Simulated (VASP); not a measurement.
Wanted: the native input for a VASP 6.6.1 run.

```yaml
Task: single point
Functional: PBE
Potentials_or_basis: VASP PAW PBE potentials, release 64 (Mg, B)
Cutoff: 520 eV
k_mesh: 6 × 6 × 4
Occupations: gaussian, width 0.1 eV
Spin: no spin polarisation
Dipole_correction: no
Further_INCAR_settings: ALGO = Normal; EDIFF = 1e-06; NBANDS = 14
```

The structure of Mg2B3 lies in POSCAR:

```
Mg2B3
1.0
    3.8328776583      0.0000000000      0.0000000000
   -1.9164388291      3.3193694217      0.0000000000
    0.0000000000      0.0000000000      4.8978530443
Mg B
2 3
Direct
    0.3333333333      0.6666666667      0.1736156976
    0.6666666667      0.3333333333      0.8263843024
    0.0000000000      0.0000000000      0.0000000000
    0.3333333333      0.6666666667      0.6346160968
    0.6666666667      0.3333333333      0.3653839032
```

The cell was generated, and may not be a known phase.

These files were run (other wordings do the same):

INCAR

```
SYSTEM = Mg2B3
PREC     = Accurate       ! precision mode
ENCUT    = 520            ! plane-wave cutoff, eV
EDIFF    = 1E-6           ! SCF threshold, eV
ISMEAR   = 0              ! smearing method
SIGMA    = 0.1            ! smearing width, eV
LREAL    = .FALSE.        ! projectors in reciprocal space
LASPH    = .TRUE.         ! aspherical terms in the spheres
NELM     = 60             ! most SCF steps
ALGO     = Normal         ! electronic algorithm
ISIF     = 2              ! what is computed and relaxed
LWAVE    = .FALSE.        ! write WAVECAR
LCHARG   = .TRUE.         ! write CHGCAR
GGA      = PE             ! functional
LELF     = .TRUE.         ! ELF
LVHAR    = .TRUE.       
NBANDS   = 14             ! bands
```

KPOINTS

```
regular mesh
0
G
  6 6 4
  0 0 0
```

Potentials or basis: VASP PAW PBE potentials, release 64 (Mg, B).

Launch:

```bash
$ cat potpaw_PBE.64/Mg/POTCAR potpaw_PBE.64/B/POTCAR > POTCAR
$ mpirun -np 1 vasp_std > vasp.out
```

It gave:

- Pressure: 0.2 GPa
- Largest force: 0.010 eV/Å
- Band gap on the k mesh: zero (an odd number of electrons rules out a gap without spin polarisation)

Caveat: an odd number of electrons without spin polarisation forces a metal; a magnetic or distorted state may lie lower.

Run time: 13 s on 1 thread of AMD EPYC 9R45 96-Core Processor (Zen 5), with other jobs on the host, peak memory 0.15 GiB.
